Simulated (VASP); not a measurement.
# EuNi2 (P6/mmm) in VASP: density of states with PBEsol

Aim: the density of states of EuNi2 with PBEsol.

Program: VASP 6.6.1. These are calculated values, not measurements. Logs are shortened: lines on timing, memory, paths and dates and some standing lists are left out, and cuts for length are marked.

**1. The cell of the first run**

The structure is hexagonal, space group P6/mmm (No. 191). Conventional cell: a = 3.914 Å, b = 3.914 Å, c = 3.996 Å, α = 90.00°, β = 90.00°, γ = 120.00°. Eu (site symmetry 6/mmm) has 12 Ni at 3.02 Å and 8 Eu at 3.91 to 4.00 Å within 4.0 Å. Ni (site symmetry -6m2) has 3 Ni at 2.26 Å within 3.0 Å.

**2. Density of states, PBEsol, collinear spin, ferromagnetic start**

File POSCAR:

```
EuNi2
1.0
    3.9143068857      0.0000000000      0.0000000000
   -1.9571534429      3.3898892012      0.0000000000
    0.0000000000      0.0000000000      3.9956115310
Eu Ni
1 2
Direct
    0.0000000000      0.0000000000      0.0000000000
    0.3333333333      0.6666666667      0.5000000000
    0.6666666667      0.3333333333      0.5000000000
```

File INCAR.step1:

```
ALGO = Normal
EDIFF = 1E-6
ENCUT = 520
GGA = PS
ISIF = 2
ISMEAR = 0
ISPIN = 2
LASPH = T
LCHARG = T
LMAXMIX = 6
LREAL = F
LWAVE = F
MAGMOM = 7.23 0.05 0.05
NBANDS = 30
NELM = 150
PREC = Accurate
SIGMA = 0.05
```

File KPOINTS.step1:

```
k-points
0
Gamma
  10 10 8
```

File INCAR.step2:

```
ALGO = Normal
EDIFF = 1E-6
ENCUT = 520
GGA = PS
ICHARG = 11
ISIF = 2
ISMEAR = -5
ISPIN = 2
LASPH = T
LCHARG = F
LMAXMIX = 6
LORBIT = 11
LREAL = F
LWAVE = F
MAGMOM = 7.23 0.05 0.05
NBANDS = 30
NEDOS = 1001
NELM = 150
PREC = Accurate
SIGMA = 0.05
```

File KPOINTS.step2:

```
k-points
0
Gamma
  15 15 12
```

Potentials or basis: VASP PAW PBE potentials, release 64 (Eu, Ni).

Started as:

```sh
cat potpaw_PBE.64/Eu/POTCAR potpaw_PBE.64/Ni/POTCAR > POTCAR
cp INCAR.step1 INCAR
cp KPOINTS.step1 KPOINTS
mpirun -np 1 vasp_std > vasp.out
cp INCAR.step2 INCAR
cp KPOINTS.step2 KPOINTS
mpirun -np 1 vasp_std > vasp.out
```

OUTCAR:

```text
EDIFF = 1E-6
   ENCUT = 520
   GGA = PS
   ICHARG = 11
   ISIF = 2
   ISMEAR = -5
   ISPIN = 2
   LASPH = T
   LORBIT = 11
   LREAL = F
   NELM = 150
   PREC = Accurate

 ion  position               nearest neighbor table
   1  0.000  0.000  0.000-   2 3.02   3 3.02   2 3.02   3 3.02   3 3.02   3 3.02   2 3.02   2 3.02
                             3 3.02   3 3.02   2 3.02   2 3.02
   2  0.333  0.667  0.500-   3 2.26   3 2.26   3 2.26   1 3.02   1 3.02   1 3.02   1 3.02   1 3.02
                             1 3.02
   3  0.667  0.333  0.500-   2 2.26   2 2.26   2 2.26   1 3.02   1 3.02   1 3.02   1 3.02   1 3.02
                             1 3.02

  LATTYP: Found a hexagonal cell.
 ALAT       =     3.9143068857
 C/A-ratio  =     1.0207711474

  Lattice vectors:

 A1 = (   3.9143068857,   0.0000000000,   0.0000000000)
 A2 = (  -1.9571534429,   3.3898892012,   0.0000000000)
 A3 = (   0.0000000000,   0.0000000000,   3.9956115310)

Analysis of symmetry for initial positions (statically):
=====================================================================
 Subroutine PRICEL returns:
 Original cell was already a primitive cell.

 Routine SETGRP: Setting up the symmetry group for a
 hexagonal supercell.

 Subroutine GETGRP returns: Found 24 space group operations
 (whereof 24 operations were pure point group operations)
 out of a pool of 24 trial point group operations.

The static configuration has the point symmetry D_6h.

Analysis of symmetry for dynamics (positions and initial velocities):
=====================================================================
 Subroutine PRICEL returns:
 Original cell was already a primitive cell.

 Routine SETGRP: Setting up the symmetry group for a
 hexagonal supercell.

 Subroutine GETGRP returns: Found 24 space group operations
 (whereof 24 operations were pure point group operations)
 out of a pool of 24 trial point group operations.

The dynamic configuration has the point symmetry D_6h.

Analysis of structural, dynamic, and magnetic symmetry:
=====================================================================
 Subroutine PRICEL returns:
 Original cell was already a primitive cell.

 Routine SETGRP: Setting up the symmetry group for a
 hexagonal supercell.

 Subroutine GETGRP returns: Found 24 space group operations
 (whereof 24 operations were pure point group operations)
 out of a pool of 24 trial point group operations.

The overall configuration has the point symmetry D_6h.

 Subroutine INISYM returns: Found 24 space group operations
 (whereof 24 operations are pure point group operations),
 and found     1 'primitive' translations

----------------------------------------------------------------------------------------

                                     Primitive cell

  volume of cell :      53.0180

  direct lattice vectors                    reciprocal lattice vectors
     3.914306886  0.000000000  0.000000000     0.255473071  0.147497446  0.000000000
    -1.957153443  3.389889201  0.000000000     0.000000000  0.294994892  0.000000000
     0.000000000  0.000000000  3.995611531     0.000000000  0.000000000  0.250274581

  length of vectors
     3.914306886  3.914306886  3.995611531     0.294994892  0.294994892  0.250274581

  position of ions in fractional coordinates (direct lattice)
     0.000000000  0.000000000  0.000000000
     0.333333333  0.666666667  0.500000000
     0.666666667  0.333333333  0.500000000

  ion indices of the primitive-cell ions
   primitive index   ion index
                 1           1
                 2           2
                 3           3

----------------------------------------------------------------------------------------

 KPOINTS: k-points

Automatic generation of k-mesh.
 Grid dimensions read from file:
 generate k-points for:   15   15   12

 Generating k-lattice:

  Cartesian coordinates                     Fractional coordinates (reciprocal lattice)
     0.017031538  0.009833163  0.000000000     0.066666667 -0.000000000  0.000000000
     0.000000000  0.019666326  0.000000000     0.000000000  0.066666667  0.000000000
     0.000000000  0.000000000  0.020856215     0.000000000  0.000000000  0.083333333

  Length of vectors
     0.019666326  0.019666326  0.020856215

  Shift w.r.t. Gamma in fractional coordinates (k-lattice)
     0.000000000  0.000000000  0.000000000

 TETIRR: Found   2748 inequivalent tetrahedra from    16200

 Subroutine IBZKPT returns following result:
 ===========================================

 Found    189 irreducible k-points:

 Following reciprocal coordinates:
            Coordinates               Weight
  0.000000  0.000000  0.000000      1.000000
  0.066667  0.000000  0.000000      6.000000
  0.133333  0.000000  0.000000      6.000000
  0.200000  0.000000  0.000000      6.000000
  0.266667  0.000000  0.000000      6.000000
  0.333333  0.000000  0.000000      6.000000
[... 16 lines left out ...]
  0.333333  0.200000  0.000000     12.000000
  0.400000  0.200000  0.000000      6.000000
 [... further k-points ...]
   k-points           NKPTS =    189   k-points in BZ     NKDIM =    189   number of bands    NBANDS=     30
   number of dos      NEDOS =   1001   number of ions     NIONS =      3
   total plane-waves  NPLWV =  27000
   dimension x,y,z NGX =    30 NGY =   30 NGZ =   30
   dimension x,y,z NGXF=    60 NGYF=   60 NGZF=   60
   ions per type =               1   2
   NGX,Y,Z   is equivalent  to a cutoff of  12.74, 12.74, 12.48 a.u.
   NGXF,Y,Z  is equivalent  to a cutoff of  25.48, 25.48, 24.96 a.u.
 SYSTEM =  unknown system
   PREC   = accura    normal or accurate (medium, high low for compatibility)
   ISTART =      0    job   : 0-new  1-cont  2-samecut
   ICHARG =     11    charge: 1-file 2-atom 10-const
   ISPIN  =      2    spin polarized calculation?
   LNONCOLLINEAR =      F non collinear calculations
   LSORBIT =      F    spin-orbit coupling
   LASPH  =      T    aspherical Exc in radial PAW
   ENCUT  =  520.0 eV  38.22 Ry    6.18 a.u.   7.28  7.28  7.43*2*pi/ulx,y,z
   NELM   =    150;   NELMIN=  2; NELMDL=  0     # of ELM steps
   EDIFF  = 0.1E-05   stopping-criterion for ELM
   LREAL  =      F    real-space projection
   EDIFFG = 0.1E-04   stopping-criterion for IOM
   NSW    =      0    number of steps for IOM
   IBRION =     -1    ionic relax: 0-MD 1-quasi-New 2-CG
   NFREE  =      0    steps in history (QN), initial steepest desc. (CG)
   ISIF   =      2    stress and relaxation
   ISYM   =      2    0-nonsym 1-usesym 2-fastsym
   POTIM  = 0.5000    time-step for ionic-motion
   TEBEG  =    0.0;   TEEND  =   0.0 temperature during run
   PSTRESS=    0.0 pullay stress
   NELECT =      37.0000    total number of electrons
   NUPDOWN=      -1.0000    fix difference up-down
   EMIN   =  10.00;   EMAX   =-10.00  energy-range for DOS
   EFERMI =   0.00;   METHOD = LEGACY
   ISMEAR =    -5;   SIGMA  =   0.05  broadening in eV -4-tet -1-fermi 0-gaus
   EFERMI_NEDOS =   21; number of points for ismear=-14 and -15
   IALGO  =     38    algorithm
   IMIX   =      4    mixing-type and parameters
     AMIX     =   0.40;   BMIX     =  1.00
     AMIX_MAG =   1.60;   BMIX_MAG =  1.00
  volume/ion in A,a.u.               =      17.67       119.26
  Fermi-wavevector in a.u.,A,eV,Ry     =   1.452114  2.744099 28.689741  2.108637
  Thomas-Fermi vector in A             =   2.569534
   LORBIT       =     11    0 simple, 1 ext, 2 COOP (PROOUT), +10 PAW based schemes
   GGA     = PS    functional components
   LHFCALC =     F    Hartree Fock is set to
   AEXX    =    0.0000 exact exchange contribution
   IVDW    =     0    specifies the selected vdW correction
   LEPSILON=     F    determine dielectric tensor
   LRPA    =     F    only Hartree local field effects (RPA)
 spin polarized calculation
 Fermi weights with tetrahedron method with Bloechl corrections
  energy-cutoff  :      520.00
  volume of cell :       53.02
 maximum number of plane-waves:      1485
 NGX is ok and might be reduce to    30

 number of electron      36.9999996 magnetization       6.8254483

 Free energy of the ion-electron system (eV)
  ---------------------------------------------------
  ext. energy  EPLUGINS =         0.00000000
  ---------------------------------------------------
  free energy    TOTEN  =       -24.40298400 eV

  energy without entropy =      -24.40298400  energy(sigma->0) =      -24.40298400

 E-fermi :   5.2258     XC(G=0): -11.5954

 val. band max:        5.2365492806   @ k =   0.4667   0.0667   0.4167
 cond. band min:       5.2014988483   @ k =   0.2000   0.1333   0.5000
 fundamental gap:     -0.0350504324
 Fermi energy:         5.2258133173

 spin component 1

 k-point     1 :       0.0000    0.0000    0.0000
  band No.  band energies     occupation
      1     -35.6327      1.00000
      2     -14.2661      1.00000
      3     -14.2078      1.00000
      4     -14.2078      1.00000
      5      -1.3588      1.00000
      6       2.0987      1.00000
[... 781 lines left out ...]
     29      11.0435      0.00000
     30      15.1091      0.00000

 [... further k-points ...]

 spin component 2

 k-point     1 :       0.0000    0.0000    0.0000
  band No.  band energies     occupation
      1     -32.6701      1.00000
      2     -12.1217      1.00000
      3     -12.0232      1.00000
      4     -12.0232      1.00000
      5      -1.0796      1.00000
      6       2.2446      1.00000
[... 781 lines left out ...]
     29      12.1042      0.00000
     30      15.9503      0.00000

 [... further k-points ...]

------------------------ aborting loop because EDIFF is reached ----------------------------------------

  FORCE on cell =-STRESS in cart. coord.  units (eV):
  Direction    XX          YY          ZZ          XY          YZ          ZX
  --------------------------------------------------------------------------------------
  -------------------------------------------------------------------------------------
  Total       -1.1973857     -1.1973857     -1.2358853      0.0000000     -0.0000000      0.0000000
  in kB      -36.1843698    -36.1843698    -37.3478091      0.0000000     -0.0000000      0.0000000
  external PRESSURE =     -36.5721829 kB  Pullay stress =       0.0000000 kB

 VOLUME and BASIS-vectors are now :
 -----------------------------------------------------------------------------
  energy-cutoff  :      520.00
  volume of cell :       53.02
      direct lattice vectors                 reciprocal lattice vectors
     3.914306886  0.000000000  0.000000000     0.255473071  0.147497446  0.000000000
    -1.957153443  3.389889201  0.000000000     0.000000000  0.294994892  0.000000000
     0.000000000  0.000000000  3.995611531     0.000000000  0.000000000  0.250274581

 POSITION                                       TOTAL-FORCE (eV/Angst)
 -----------------------------------------------------------------------------------
      0.00000      0.00000      0.00000         0.000000      0.000000      0.000000
     -0.00000      2.25993      1.99781         0.000000      0.000000     -0.000000
      1.95715      1.12996      1.99781        -0.000000     -0.000000      0.000000
 -----------------------------------------------------------------------------------
    total drift:                               -0.000000      0.000000     -0.000000

  FREE ENERGIE OF THE ION-ELECTRON SYSTEM (eV)
  ---------------------------------------------------
  free  energy   TOTEN  =       -24.4029840041 eV

  energy  without entropy=      -24.4029840041  energy(sigma->0) =      -24.40298400

 total charge

# of ion       s       p       d       f       tot
--------------------------------------------------
    1        2.064   5.702   0.446   6.509  14.721
    2        0.601   0.368   8.372   0.000   9.341
    3        0.601   0.368   8.372   0.000   9.341
--------------------------------------------------
tot          3.266   6.437  17.189   6.509  33.402

 magnetization (x)

# of ion       s       p       d       f       tot
--------------------------------------------------
    1       -0.003  -0.084   0.092   6.458   6.464
    2       -0.005   0.023  -0.013   0.000   0.004
    3       -0.005   0.023  -0.013   0.000   0.004
--------------------------------------------------
tot         -0.013  -0.039   0.066   6.458   6.472
```

It took 18 min on 1 thread of Intel Xeon Platinum 8259CL at 2.50GHz (Skylake/Cascade Lake), shared host; peak memory 0.57 GiB.

Results:

| Item | Value |
| --- | --- |
| Net moment | 6.83 μB per cell |
| Site moments | Eu +6.46; Ni +0.00 μB |
| Valence electrons inside the program's atomic spheres | Eu 14.72; Ni 9.34 |

Caveat: the PAW data sets were made with another functional, which shifts forces and pressure a little; spin-orbit coupling is left out, which moves the levels of the heavy elements; without U or exact exchange the f levels are misplaced, which can close gaps and shift moments and volumes; tetrahedron occupations give inexact forces and stress in metals.
